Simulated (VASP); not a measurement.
# Zr3WSe2 (an interface model) in VASP: relaxation of the atoms with PBEsol+D4

Aim: the relaxation of the atoms of Zr3WSe2 (an interface model) with PBEsol+D4.

Program: VASP 6.6.1. These are calculated values, not measurements. Logs are shortened: lines on timing, memory, paths and dates and some standing lists are left out, and cuts for length are marked.

**1. The cell of the first run**

The cell holds layers of an interface, 6 atoms: a = 3.250 Å, b = 3.250 Å, c = 25.351 Å, α = 90.00°, β = 90.00°, γ = 120.00°.

**2. Relaxation of the atoms, PBEsol+D4**

INCAR reads:

```
SYSTEM = Zr3WSe2
PREC = Accurate
ENCUT = 450
EDIFF = 1E-7
ISMEAR = 1
SIGMA = 0.1
LREAL = .False.
LASPH = .True.
NELM = 120
ALGO = Normal
ISIF = 2
LWAVE = .False.
LCHARG = .False.
LDIPOL = .True.
IDIPOL = 3
DIPOL = 0.5 0.5 0.517
GGA = PS
IVDW = 13
IBRION = 2
NSW = 80
EDIFFG = -0.08
GGA_COMPAT = .False.
NELMIN = 4
NELMDL = -8
```

KPOINTS reads:

```
Automatic mesh
0
Gamma
  8 8 1
  0 0 0
```

POSCAR reads:

```
Zr3WSe2
1.0
    3.2499138673      0.0000000000      0.0000000000
   -1.6249569337      2.8145079372      0.0000000000
    0.0000000000      0.0000000000     25.3512758847
Zr Se W
3 2 1
Selective dynamics
Direct
    0.3333330000      0.6666670000      0.2761202249  F F F
    0.6666670000      0.3333330000      0.3765348137  T T T
    0.3333330000      0.6666670000      0.4769494025  T T T
    0.3333330000      0.6666670000      0.5913420671  T T T
    0.3333330000      0.6666670000      0.7238797751  T T T
    0.6666660000      0.3333340000      0.6576109211  T T T
```

Potentials or basis: VASP PAW PBE potentials, release 64 (Zr_sv, Se, W_sv).

On the command line:

```sh
> cat potpaw_PBE.64/Zr_sv/POTCAR potpaw_PBE.64/Se/POTCAR potpaw_PBE.64/W_sv/POTCAR > POTCAR
> mpirun -np 1 vasp_std > vasp.out
```

OUTCAR:

```text
SYSTEM = Zr3WSe2
   PREC = Accurate
   ENCUT = 450
   EDIFF = 1E-7
   ISMEAR = 1
   LREAL = .False.
   LASPH = .True.
   NELM = 120
   ISIF = 2
   GGA = PS
   IVDW = 13
   IBRION = 2
   NSW = 80
   EDIFFG = -0.08
   NELMIN = 4
   NELMDL = -8

 ion  position               nearest neighbor table
   1  0.333  0.667  0.276-   2 3.16   2 3.16   2 3.16
   2  0.667  0.333  0.377-   1 3.16   3 3.16   1 3.16   3 3.16   1 3.16   3 3.16
   3  0.333  0.667  0.477-   4 2.90   2 3.16   2 3.16   2 3.16
   4  0.333  0.667  0.591-   6 2.52   6 2.52   6 2.52   3 2.90
   5  0.333  0.667  0.724-   6 2.52   6 2.52   6 2.52
   6  0.667  0.333  0.658-   4 2.52   5 2.52   4 2.52   5 2.52   4 2.52   5 2.52

  LATTYP: Found a hexagonal cell.
 ALAT       =     3.2499138673
 C/A-ratio  =     7.8005993143

  Lattice vectors:

 A1 = (   3.2499138673,   0.0000000000,   0.0000000000)
 A2 = (  -1.6249569337,   2.8145079372,   0.0000000000)
 A3 = (   0.0000000000,   0.0000000000,  25.3512758847)

Analysis of symmetry for initial positions (statically):
=====================================================================
 Subroutine PRICEL returns:
 Original cell was already a primitive cell.

 Routine SETGRP: Setting up the symmetry group for a
 hexagonal supercell.

 Subroutine GETGRP returns: Found  6 space group operations
 (whereof  6 operations were pure point group operations)
 out of a pool of 24 trial point group operations.

The static configuration has the point symmetry C_3v.

Analysis of symmetry for dynamics (positions and initial velocities):
=====================================================================
 Subroutine PRICEL returns:
 Original cell was already a primitive cell.

 Routine SETGRP: Setting up the symmetry group for a
 hexagonal supercell.

 Subroutine GETGRP returns: Found  6 space group operations
 (whereof  6 operations were pure point group operations)
 out of a pool of 24 trial point group operations.

The dynamic configuration has the point symmetry C_3v.

Analysis of constrained symmetry for selective dynamics:
=====================================================================
 Subroutine PRICEL returns:
 Original cell was already a primitive cell.

 Routine SETGRP: Setting up the symmetry group for a
 hexagonal supercell.

 Subroutine GETGRP returns: Found  6 space group operations
 (whereof  6 operations were pure point group operations)
 out of a pool of 24 trial point group operations.

The constrained configuration has the point symmetry C_3v.

 Subroutine INISYM returns: Found  6 space group operations
 (whereof  6 operations are pure point group operations),
 and found     1 'primitive' translations

----------------------------------------------------------------------------------------

                                     Primitive cell

  volume of cell :     231.8858

  direct lattice vectors                    reciprocal lattice vectors
     3.249913867  0.000000000  0.000000000     0.307700462  0.177650947  0.000000000
    -1.624956934  2.814507937  0.000000000     0.000000000  0.355301894  0.000000000
     0.000000000  0.000000000 25.351275885     0.000000000  0.000000000  0.039445746

  length of vectors
     3.249913867  3.249913840 25.351275885     0.355301891  0.355301894  0.039445746

  position of ions in fractional coordinates (direct lattice)
     0.333333000  0.666667000  0.276120225
     0.666667000  0.333333000  0.376534814
     0.333333000  0.666667000  0.476949402
     0.333333000  0.666667000  0.591342067
     0.333333000  0.666667000  0.723879775
     0.666666000  0.333334000  0.657610921

  ion indices of the primitive-cell ions
   primitive index   ion index
                 1           1
                 2           2
                 3           3
                 4           4
                 5           5
                 6           6

----------------------------------------------------------------------------------------

 KPOINTS: Automatic mesh

Automatic generation of k-mesh.
 Grid dimensions read from file:
 generate k-points for:    8    8    1

 Generating k-lattice:

  Cartesian coordinates                     Fractional coordinates (reciprocal lattice)
     0.038462558  0.022206368  0.000000000     0.125000000  0.000000000  0.000000000
     0.000000000  0.044412737  0.000000000     0.000000000  0.125000000  0.000000000
     0.000000000  0.000000000  0.039445746     0.000000000  0.000000000  1.000000000

  Length of vectors
     0.044412736  0.044412737  0.039445746

  Shift w.r.t. Gamma in fractional coordinates (k-lattice)
     0.000000000  0.000000000  0.000000000

 Subroutine IBZKPT returns following result:
 ===========================================

 Found     10 irreducible k-points:

 Following reciprocal coordinates:
            Coordinates               Weight
  0.000000  0.000000  0.000000      1.000000
  0.125000  0.000000  0.000000      6.000000
  0.250000  0.000000  0.000000      6.000000
  0.375000 -0.000000  0.000000      6.000000
  0.500000  0.000000  0.000000      3.000000
  0.125000  0.125000  0.000000      6.000000
  0.250000  0.125000  0.000000     12.000000
  0.375000  0.125000  0.000000     12.000000
  0.250000  0.250000  0.000000      6.000000
  0.375000  0.250000  0.000000      6.000000
   k-points           NKPTS =     10   k-points in BZ     NKDIM =     10   number of bands    NBANDS=     37
   number of dos      NEDOS =    301   number of ions     NIONS =      6
   total plane-waves  NPLWV = 103680
   dimension x,y,z NGX =    24 NGY =   24 NGZ =  180
   dimension x,y,z NGXF=    48 NGYF=   48 NGZF=  360
   ions per type =               3   2   1
   NGX,Y,Z   is equivalent  to a cutoff of  12.28, 12.28, 11.80 a.u.
   NGXF,Y,Z  is equivalent  to a cutoff of  24.55, 24.55, 23.61 a.u.
 SYSTEM =  Zr3WSe2
   PREC   = accura    normal or accurate (medium, high low for compatibility)
   ISTART =      0    job   : 0-new  1-cont  2-samecut
   ICHARG =      2    charge: 1-file 2-atom 10-const
   ISPIN  =      1    spin polarized calculation?
   LNONCOLLINEAR =      F non collinear calculations
   LSORBIT =      F    spin-orbit coupling
   LASPH  =      T    aspherical Exc in radial PAW
   ENCUT  =  450.0 eV  33.07 Ry    5.75 a.u.   5.62  5.62 43.85*2*pi/ulx,y,z
   NELM   =    120;   NELMIN=  4; NELMDL= -8     # of ELM steps
   EDIFF  = 0.1E-06   stopping-criterion for ELM
   LREAL  =      F    real-space projection
   EDIFFG = -.8E-01   stopping-criterion for IOM
   NSW    =     80    number of steps for IOM
   IBRION =      2    ionic relax: 0-MD 1-quasi-New 2-CG
   NFREE  =      1    steps in history (QN), initial steepest desc. (CG)
   ISIF   =      2    stress and relaxation
   ISYM   =      2    0-nonsym 1-usesym 2-fastsym
   POTIM  = 0.5000    time-step for ionic-motion
   TEBEG  =    0.0;   TEEND  =   0.0 temperature during run
   PSTRESS=    0.0 pullay stress
   NELECT =      62.0000    total number of electrons
   NUPDOWN=      -1.0000    fix difference up-down
   EMIN   =  10.00;   EMAX   =-10.00  energy-range for DOS
   EFERMI =   0.00;   METHOD = LEGACY
   ISMEAR =     1;   SIGMA  =   0.10  broadening in eV -4-tet -1-fermi 0-gaus
   EFERMI_NEDOS =   21; number of points for ismear=-14 and -15
   IALGO  =     38    algorithm
   IMIX   =      4    mixing-type and parameters
     AMIX     =   0.40;   BMIX     =  1.00
     AMIX_MAG =   1.60;   BMIX_MAG =  1.00
  volume/ion in A,a.u.               =      38.65       260.81
  Fermi-wavevector in a.u.,A,eV,Ry     =   1.054664  1.993025 15.133972  1.112316
  Thomas-Fermi vector in A             =   2.189833
   LORBIT       =      0    0 simple, 1 ext, 2 COOP (PROOUT), +10 PAW based schemes
   GGA     = PS    functional components
   LHFCALC =     F    Hartree Fock is set to
   AEXX    =    0.0000 exact exchange contribution
   IVDW    =    13    specifies the selected vdW correction
   LEPSILON=     F    determine dielectric tensor
   LRPA    =     F    only Hartree local field effects (RPA)
 conjugate gradient relaxation of ions
 non-spin polarized calculation
 Methfessel and Paxton  Order N= 1 SIGMA  =   0.10
  energy-cutoff  :      450.00
  volume of cell :      231.89
 maximum number of plane-waves:      5061
 NGX is ok and might be reduce to    24
   NGX = 11   NGY = 11   NGZ = 87

--------------------------------------- Ionic step        1  -------------------------------------------

 number of electron      62.0000002 magnetization

 Free energy of the ion-electron system (eV)
  ---------------------------------------------------
  ext. energy  EPLUGINS =         0.00000000
  ---------------------------------------------------
  free energy    TOTEN  =       -49.01918117 eV

  energy without entropy =      -49.01660319  energy(sigma->0) =      -49.01832184

------------------------ aborting loop because EDIFF is reached ----------------------------------------

  DFT-D4 for vdW energy calculation

  Edisp (eV):   -0.99730
[... 117 lines left out ...]
  FREE ENERGIE OF THE ION-ELECTRON SYSTEM (eV)
  ---------------------------------------------------
  free  energy   TOTEN  =       -50.0321978934 eV

  energy  without entropy=      -50.0291314678  energy(sigma->0) =      -50.03117575

 dipolmoment           0.000000      0.000000      0.003728 electrons x Angstroem

[... ionic steps 4 to 19 ...]

--------------------------------------- Ionic step       20  -------------------------------------------

 number of electron      62.0000003 magnetization

------------------------ aborting loop because EDIFF is reached ----------------------------------------
[... 83 lines left out ...]
--------------------------------------- Ionic step       22  -------------------------------------------

 number of electron      62.0000005 magnetization

 dipolmoment           0.000000      0.000000     -0.007699 electrons x Angstroem

 Free energy of the ion-electron system (eV)
  ---------------------------------------------------
  ext. energy  EPLUGINS =         0.00000000
  ---------------------------------------------------
  free energy    TOTEN  =       -49.09344252 eV

  energy without entropy =      -49.08965972  energy(sigma->0) =      -49.09218159

 E-fermi :   2.6696     XC(G=0):  -6.7348

 val. band max:        2.6681971135   @ k =   0.0000   0.0000   0.0000
 cond. band min:       2.7081375253   @ k =   0.3750  -0.0000   0.0000
 fundamental gap:      0.0399404118
 Fermi energy:         2.6696223213

 k-point     1 :       0.0000    0.0000    0.0000
  band No.  band energies     occupation
      1     -72.2153      2.00000
      2     -46.1486      2.00000
      3     -46.0825      2.00000
      4     -45.6715      2.00000
      5     -36.4908      2.00000
      6     -36.3342      2.00000
[... 389 lines left out ...]
     36       3.7111     -0.00000
     37       4.5863     -0.00000

------------------------ aborting loop because EDIFF is reached ----------------------------------------

 vacuum level on the upper side and lower side of the slab       (xc-potential included)        -0.137        -0.148

  DFT-D4 for vdW energy calculation

  Edisp (eV):   -1.00972

  FORCE on cell =-STRESS in cart. coord.  units (eV):
  Direction    XX          YY          ZZ          XY          YZ          ZX
  --------------------------------------------------------------------------------------
  -------------------------------------------------------------------------------------
  Total      -3.43709    -3.43709    -0.21761     0.00000     0.00000     0.00000
  in kB     -23.74803   -23.74803    -1.50354     0.00000     0.00000     0.00000
  external pressure =      -16.33 kB  Pullay stress =        0.00 kB
[... 21 lines left out ...]
  FREE ENERGIE OF THE ION-ELECTRON SYSTEM (eV)
  ---------------------------------------------------
  free  energy   TOTEN  =       -50.1031641096 eV

  energy  without entropy=      -50.0993813001  energy(sigma->0) =      -50.10190317

 reached required accuracy - stopping structural energy minimisation

 vacuum level on the upper side and lower side of the slab         6.764         6.758
```

Wall time 59 min (1 thread of Intel Xeon 8259CL, shared host); peak memory 0.37 GiB.

Results:

```
Free energy                : -50.1032 eV
Energy gained by relaxing  : 14.4 meV/atom
Ionic steps                : 22
Band gap on the k mesh     : zero (bands 31 and 32 overlap by 1.07 eV)
Dispersion energy per atom : -0.168 eV
```

Step by step:
```csv
step,energy change (eV),largest force on free atoms (eV/Å),pressure (GPa)
1,0.0000,0.6243,-2.47
2,-0.0157,0.4322,-2.79
3,-0.0157,0.4605,-2.80
4,-0.0240,0.2476,-3.05
5,-0.0241,0.2872,-3.07
6,-0.0288,0.2078,-2.95
7,-0.0324,0.2235,-2.56
8,-0.0330,0.1771,-2.67
9,-0.0384,0.1467,-2.62
10,-0.0516,0.2917,-2.45
11,-0.0623,0.6152,-2.08
12,-0.0647,0.5186,-2.07
13,-0.0693,0.2423,-2.03
14,-0.0668,0.3685,-1.93
15,-0.0702,0.2710,-2.00
16,-0.0714,0.2568,-1.99
17,-0.0748,0.2133,-1.97
18,-0.0800,0.1428,-1.93
19,-0.0842,0.1585,-1.82
20,-0.0857,0.1619,-1.68
21,-0.0857,0.1216,-1.70
22,-0.0867,0.0481,-1.63
```

Final structure:
```yaml
crystal:
  lattice:
    - [3.24991, 0.00000, 0.00000]
    - [-1.62496, 2.81451, 0.00000]
    - [0.00000, 0.00000, 25.35128]
  atoms:
    - { symbol: Zr, position: [0.33333, 0.66667, 0.27612] }
    - { symbol: Zr, position: [0.66667, 0.33333, 0.37081] }
    - { symbol: Zr, position: [0.33333, 0.66667, 0.46990] }
    - { symbol: Se, position: [0.33333, 0.66667, 0.57913] }
    - { symbol: Se, position: [0.33333, 0.66667, 0.71262] }
    - { symbol: W, position: [0.66667, 0.33333, 0.64638] }
```

Caveat: the PAW data sets were made with another functional, which shifts forces and pressure a little; spin-orbit coupling is left out, which moves the levels of the heavy elements.

The gap in the log of VASP goes by the Fermi energy; the results here count the filled bands.